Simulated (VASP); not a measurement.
Here is a VASP 6.6.1 calculation.

The input INCAR:

```
PREC = Accurate
ENCUT = 520
EDIFF = 1E-6
ISMEAR = 0
SIGMA = 0.03
LREAL = F
LASPH = T
NELM = 120
ALGO = Normal
ISIF = 2
LWAVE = F
LCHARG = F
LDIPOL = T
IDIPOL = 3
DIPOL = 0.5 0.5 0.500
GGA = PE
NBANDS = 64
GGA_COMPAT = F
NELMDL = -8
```

Contents of KPOINTS:

```
Automatic mesh
0
Gamma
  4 4 1
```

File POSCAR:

```
Al2O3
1.0
    4.7800000000      0.0000000000      0.0000000000
    0.0000000000      5.1431249000      0.0000000000
    0.0000000000      0.0000000000     19.6338000000
O Al
12 8
Direct
    0.1625720071      0.6444159013      0.3582406562
    0.3374279929      0.1444159013      0.3582406562
    0.6970437040      0.5311672623      0.4039626617
    0.8029562960      0.0311672623      0.4039626617
    0.1549497586      0.3942838800      0.4692203847
    0.3450502414      0.8942838800      0.4692203847
    0.6549498182      0.2419391554      0.5307796039
    0.8450501818      0.7419391554      0.5307796039
    0.1970437009      0.1050557120      0.5960373006
    0.3029562991      0.6050557120      0.5960373006
    0.6625718124      0.9918070665      0.6417593286
    0.8374281876      0.4918070665      0.6417593286
    0.0272769284      0.3193387359      0.3791291647
    0.4727230716      0.8193387359      0.3791291647
   -0.0028785357      0.7513088403      0.4440751742
    0.5028785357      0.2513088403      0.4440751742
    0.4971214362      0.8849141532      0.5559248642
    0.0028785638      0.3849141532      0.5559248642
    0.5272769632      0.3168842932      0.6208708613
    0.9727230368      0.8168842932      0.6208708613
```

Potentials or basis: VASP PAW PBE potentials, release 64 (O, Al).

Run with:

```bash
$ cat potpaw_PBE.64/O/POTCAR potpaw_PBE.64/Al/POTCAR > POTCAR
$ mpirun -np 1 vasp_std > vasp.out
```

Predict the largest force.

0.048 eV/Å.

What does it give for the band gap on the k mesh?

4.02 eV (least direct gap 4.04 eV).

Forces on the atoms (eV/Å):
```
O    0.013  0.001 -0.046
O   -0.013  0.001 -0.046
O   -0.035 -0.005 -0.013
O    0.035 -0.005 -0.013
O   -0.019  0.007  0.015
O    0.019  0.007  0.015
O   -0.019 -0.007 -0.015
O    0.019 -0.007 -0.015
O   -0.035  0.005  0.013
O    0.035  0.005  0.013
O    0.013 -0.001  0.046
O   -0.013 -0.001  0.046
Al  -0.022  0.001  0.005
Al   0.022  0.001  0.005
Al  -0.004  0.018  0.033
Al   0.004  0.018  0.033
Al  -0.004 -0.018 -0.033
Al   0.004 -0.018 -0.033
Al  -0.022 -0.001 -0.005
Al   0.022 -0.001 -0.005
```

Time and hardware: the PBE single point behind this (20 atoms in its input) needed 13 min (wall time) on one MPI rank of virtual AMD Turin. The host was shared, so the time is rough.
